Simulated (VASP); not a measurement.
Wanted: the native input for a VASP 6.6.1 run.

| Property | Result |
| --- | --- |
| Task | single point |
| Functional | PBEsol |
| Potentials or basis | VASP PAW PBE potentials, release 64 (Mg, S) |
| Cutoff | 520 eV |
| k mesh | 3 × 3 × 3 |
| Occupations | gaussian, width 0.1 eV |
| Spin | no spin polarisation |
| Dipole correction | no |
| Further INCAR settings | ALGO = Normal; EDIFF = 1e-06; NBANDS = 22 |

The structure of Mg4S3 lies in POSCAR:

```
Mg4S3
1.0
    0.0000000000      5.2033000000      5.2033000000
    5.2033000000      0.0000000000      5.2033000000
    2.6016500000      2.6016500000      0.0000000000
Mg S
4 3
Direct
    0.0000000000      0.0000000000      0.0000000000
    0.0000000000      0.5000000000      0.0000000000
    0.5000000000      0.0000000000      0.0000000000
    0.5000000000      0.5000000000      0.0000000000
    0.1669154191      0.6357721062      0.2759821652
    0.7500000000      0.2500000000      0.5000000000
    0.7500000000      0.7500000000      0.5000000000
```

One way to write it, as run:

INCAR

```
PREC = Accurate
ENCUT = 520
EDIFF = 1E-6
ISMEAR = 0
SIGMA = 0.1
LREAL = F
LASPH = T
NELM = 120
ALGO = Normal
ISIF = 2
LWAVE = F
LCHARG = F
GGA = PS
NBANDS = 22
GGA_COMPAT = F
```

KPOINTS

```
Automatic mesh
0
Gamma
  3 3 3
```

Potentials or basis: VASP PAW PBE potentials, release 64 (Mg, S).

Launch:

```sh
$ cat potpaw_PBE.64/Mg/POTCAR potpaw_PBE.64/S/POTCAR > POTCAR
$ mpirun -np 1 vasp_std > vasp.out
```

It gave:

- Pressure: 9.0 GPa
- Largest force: 5.363 eV/Å
- Band gap on the k mesh: 0.97 eV

Caveat: the k points lie up to 0.57 Å⁻¹ apart; the PAW data sets were made with another functional, which shifts forces and pressure a little.

It took 86 s on 1 thread of Intel(R) Xeon(R) Processor (Emerald Rapids), on a shared host, peak memory 0.28 GiB.
